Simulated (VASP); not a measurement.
A run of VASP 6.6.1 is set up as follows.

The input POSCAR:

```
Ba2SeS
1.0
    4.6244860777      0.0000000000      0.0000000000
    0.0000000000      4.6244860777      0.0000000000
    0.0000000000      0.0000000000      6.5412104341
S Ba Se
1 2 1
Direct
    0.0000000000      0.0000000000      0.0000000000
    0.0000000000      0.0000000000      0.5000000000
    0.5000000000      0.5000000000      0.0000000000
    0.5000000000      0.5000000000      0.5000000000
```

File INCAR.step1:

```
SYSTEM = Ba2SeS
ALGO = Normal
EDIFF = 1E-5
ENCUT = 550
GGA = PE
GGA_COMPAT = .FALSE.
ISMEAR = 0
LASPH = .TRUE.
LCHARG = .FALSE.
LREAL = .FALSE.
LWAVE = .TRUE.
NBANDS = 24
NELM = 120
PREC = Accurate
SIGMA = 0.01
```

File INCAR.step2:

```
SYSTEM = Ba2SeS
ALGO = Normal
EDIFF = 1E-6
ENCUT = 550
GGA_COMPAT = .FALSE.
ISIF = 2
ISMEAR = 0
ISTART = 1
LASPH = .TRUE.
LCHARG = .FALSE.
LMIXTAU = .TRUE.
LREAL = .FALSE.
LWAVE = .FALSE.
METAGGA = R2SCAN
NBANDS = 24
NELM = 120
PREC = Accurate
SIGMA = 0.01
```

File KPOINTS:

```
k-points
0
G
  2 2 2
  0 0 0
```

Potentials or basis: VASP PAW PBE potentials, release 64 (S, Ba_sv, Se).

Run with:

```bash
$ cat potpaw_PBE.64/S/POTCAR potpaw_PBE.64/Ba_sv/POTCAR potpaw_PBE.64/Se/POTCAR > POTCAR
$ cp INCAR.step1 INCAR
$ mpirun -np 1 vasp_std > vasp.out
$ cp INCAR.step2 INCAR
$ mpirun -np 1 vasp_std > vasp.out
```

**Question.** Estimate the band gap on the k mesh.

**Answer.** 2.30 eV.

**Question.** Predict the pressure.

**Answer.** 1.4 GPa.

Stress tensor (GPa, compression positive):
```
1.54 0.00 0.00
0.00 1.54 0.00
0.00 0.00 1.06
```

Caveat: the k points lie up to 0.68 Å⁻¹ apart; the PAW data sets were made with another functional, which shifts forces and pressure a little; spin-orbit coupling is left out, which moves the levels of the heavy elements. A k mesh can miss the band edges.

Run time: the r2SCAN single point behind this (4 atoms in its input) took 1.7 min of wall time on one MPI rank of Intel Xeon 8481C. The host was shared with other jobs, which can slow a run.
